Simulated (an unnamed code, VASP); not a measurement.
Two plane-wave programs on I

```xyz
1
Lattice="-1.5896 1.5896 1.5896 1.5896 -1.5896 1.5896 1.5896 1.5896 -1.5896" Properties=species:S:1:pos:R:3 pbc="T T T"
I     0.0000    0.0000    0.0000
```

Alike in both runs: task relaxation of cell and atoms; functional PBE; k mesh 14 × 14 × 14; occupations fermi-dirac, width 0.03 eV; no spin polarisation.

|  | VASP | unnamed code |
| --- | --- | --- |
| version | VASP 6.6.1 | unnamed code |
| potentials or method | VASP PAW PBE potentials, release 64 (I) | PAW with the unnamed code's default frozen-core files, scalar-relativistic |
| plane-wave cutoff (eV) | 600 | 420 |
| valence electrons in the cell | 7 | 17 |

```csv
,VASP,unnamed code,unnamed code less VASP
relaxed volume (Å³/atom),35.82,35.86,+0.040
relaxed cell length with the largest relative difference (Å),3.597,3.598,+0.0013
```

VASP's potentials hold 7 valence electrons a cell and the unnamed code's 17, so a difference there can come from the potentials and not from the codes.

Neither program's run includes spin-orbit coupling. Noted on VASP's run: the volume moved by over 15 %.

Time and hardware:

|  | VASP | unnamed code |
| --- | --- | --- |
| wall time | not given | 12 s |
| run on | 1 core | 1 thread |
| processor | Intel Xeon 8259CL | AMD EPYC 9R14 (Zen 4) |
| launch command | `mpirun -np 1 vasp_std > vasp.out` | `dft run input.yaml --threads 1 --pin off --max-ram 2048MiB --backend cpu --events-out ev --progress --plain --runs-dir out` |

Each time is that of a single run on a host shared with other jobs, which can slow it. The unnamed code's time covers its whole relaxation, of 15 steps. The unnamed code was a development build.
